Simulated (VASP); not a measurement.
NiO2:

```
Ni O
1.0
     2.79878    0.00000    0.00000
    -1.39939    2.42382    0.00000
     0.00000    0.00000    4.61827
Ni O
1 2
Direct
  0.00000 0.00000 0.50000
  0.66667 0.33333 0.70604
  0.33333 0.66667 0.29396
```

* Program: VASP 6.6.1
* Task: relaxation of cell and atoms
* Functional: r2SCAN
* Potentials or basis: VASP PAW PBE potentials, release 64 (Ni_sv_GW, O)
* Cutoff: 770 eV
* k mesh: 6 × 6 × 4
* Occupations: gaussian, width 0.1 eV
* Spin: no spin polarisation

At the start: pressure -4.9 GPa; volume 10.44 Å³/atom.

Where does the relaxation end?

Over 3 steps the energy falls by 3.9 meV/atom and the volume is 10.25 Å³/atom (-1.8 %); space group P-3m1 (No. 164, to 0.1 Å) before and after.

The path:
```tsv
step	energy change (eV)	largest force (eV/Å)	pressure (GPa)	volume (Å³)
1	0.0000	0.3798	-4.87	31.33
2	0.0173	0.6771	8.42	29.91
3	-0.0118	0.0127	-0.03	30.76
```

Final structure:
```cif
data_structure
_symmetry_space_group_name_H-M 'P 1'
_symmetry_Int_Tables_number 1
_cell_length_a 2.7806
_cell_length_b 2.7806
_cell_length_c 4.5943
_cell_angle_alpha 90.000
_cell_angle_beta 90.000
_cell_angle_gamma 120.000
_cell_volume 30.76
loop_
_atom_site_label
_atom_site_type_symbol
_atom_site_fract_x
_atom_site_fract_y
_atom_site_fract_z
_atom_site_occupancy
Ni1 Ni 0.00000 0.00000 0.50000 1
O1 O 0.66667 0.33333 0.70450 1
O2 O 0.33333 0.66667 0.29550 1
```

Caveat: the k points lie up to 0.43 Å⁻¹ apart in the final cell; the PAW data sets were made with another functional, which shifts forces and pressure a little; the run has no spin polarisation.

Time and hardware: the r2SCAN cell relaxation behind this (3 atoms in its input) took 38 min of wall time on one MPI rank of AMD EPYC 7R43 (Zen 3). Launch command: `mpirun -np 1 vasp_std > vasp.out`. The host was shared, so the time is rough.
